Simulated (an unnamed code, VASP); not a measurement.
**One calculation of TiN, two programs**

```
Ti N
1.0
     0.00000    2.08588    2.08588
     2.08588    0.00000    2.08588
     2.08588    2.08588    0.00000
Ti N
1 1
Direct
  0.00000 0.00000 0.00000
  0.50000 0.50000 0.50000
```

Alike in both runs: functional LDA; k mesh 8 × 8 × 8; occupations gaussian, width 0.1 eV; no spin polarisation.

The unnamed code relaxed the structure, and its values are those at the end. VASP's run is a single point on that final structure, the one shown.

|  | VASP | unnamed code |
| --- | --- | --- |
| version | VASP 6.6.1 | unnamed code |
| potentials or method | VASP PAW LDA potentials, release 64 (Ti_sv, N), cutoff 520 eV | scalar-relativistic, plane waves, PAW |
| valence electrons in the cell | 17 | 17 |

|  | VASP | unnamed code | unnamed code less VASP |
| --- | --- | --- | --- |
| gap on the k mesh at the Fermi level (eV) | none | none | - |
| pressure (GPa) | 1.2 | 0.2 | -1.01 |

LDA's correlation is that of Perdew and Zunger in VASP and of Perdew and Wang (1992) in the unnamed code. A gap of «none» marks a metal or a gap that the smearing closes.

Cost of the runs:

- unnamed code: 1.4 s of wall time on 4 threads of an Arm Neoverse V1, started by `dft run input.yaml --threads 4 --pin off --max-ram 10240MiB --backend cpu --events-out ev --progress --plain --runs-dir out`.

Each run was timed once on a shared host, so it is rough. The unnamed code's time covers its whole relaxation, of 4 steps. The unnamed code was a development build.
